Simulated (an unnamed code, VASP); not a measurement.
**Sb2S3: VASP beside the unnamed code**

```xyz
20
Lattice="11.1800 0.0000 0.0000 0.0000 3.8453 0.0000 0.0000 0.0000 10.9160" Properties=species:S:1:pos:R:3 pbc="T T T"
Sb    9.4533    2.8840    5.0856
Sb    1.7267    0.9613    5.8304
Sb    7.3167    0.9613   10.5436
Sb    3.8633    2.8840    0.3724
Sb   10.9454    0.9613    1.8980
Sb    0.2346    2.8840    9.0181
Sb    5.8246    2.8840    7.3560
Sb    5.3554    0.9613    3.5600
S     9.7869    2.8840    0.6410
S     1.3931    0.9613   10.2750
S     6.9831    0.9613    6.0990
S     4.1969    2.8840    4.8170
S     0.5623    2.8840    4.0728
S    10.6177    0.9613    6.8432
S     5.0277    0.9613    9.5308
S     6.1523    2.8840    1.3852
S     3.2299    0.9613    2.1163
S     7.9502    2.8840    8.7997
S     2.3602    2.8840    7.5743
S     8.8199    0.9613    3.3417
```

Alike in both runs: functional PBE; dispersion D3(BJ); k mesh 2 × 6 × 2; occupations gaussian, width 0.02 eV; no spin polarisation.

The unnamed code relaxed the structure, and its values are those at the end. VASP's run is a single point on that final structure, the one shown.

|  | VASP | unnamed code |
| --- | --- | --- |
| version | VASP 6.6.1 | unnamed code |
| potentials or method | VASP PAW PBE potentials, release 64 (Sb, S) | scalar-relativistic, plane waves, PAW |
| plane-wave cutoff (eV) | 500 | 420 |
| valence electrons in the cell | 112 | 192 |

VASP gave:

```
gap on the k mesh at the Fermi level (eV) : 1.21
least direct gap on the mesh (eV)         : 1.21
pressure (GPa)                            : -0.1
rms of the force components (eV/Å)        : 0.006
```

Q: Which values does the unnamed code return?

A: gap on the k mesh at the Fermi level (eV): 1.22; least direct gap on the mesh (eV): 1.22; pressure (GPa): 0.0; rms of the force components (eV/Å): 0.008.

VASP's potentials hold 112 valence electrons a cell and the unnamed code's 192, so a difference there can come from the potentials and not from the codes.

Spin-orbit coupling is off throughout.

Cost of the runs:

|  | VASP | unnamed code |
| --- | --- | --- |
| wall time | not given | 6.6 min |
| run on | 1 core | 1 thread |
| processor | Intel Xeon 8259CL | Intel Xeon Platinum 8375C (Ice Lake) |
| launch command | `mpirun -np 1 vasp_std > vasp.out` | `dft run input.yaml --threads 1 --pin off --max-ram 2560MiB --backend cpu --events-out ev --progress --plain --runs-dir out` |

Each run was timed once on a shared host, so it is rough. The unnamed code's time covers its whole relaxation, of 7 steps. The unnamed code was a development build. These times show the scale of the cost.
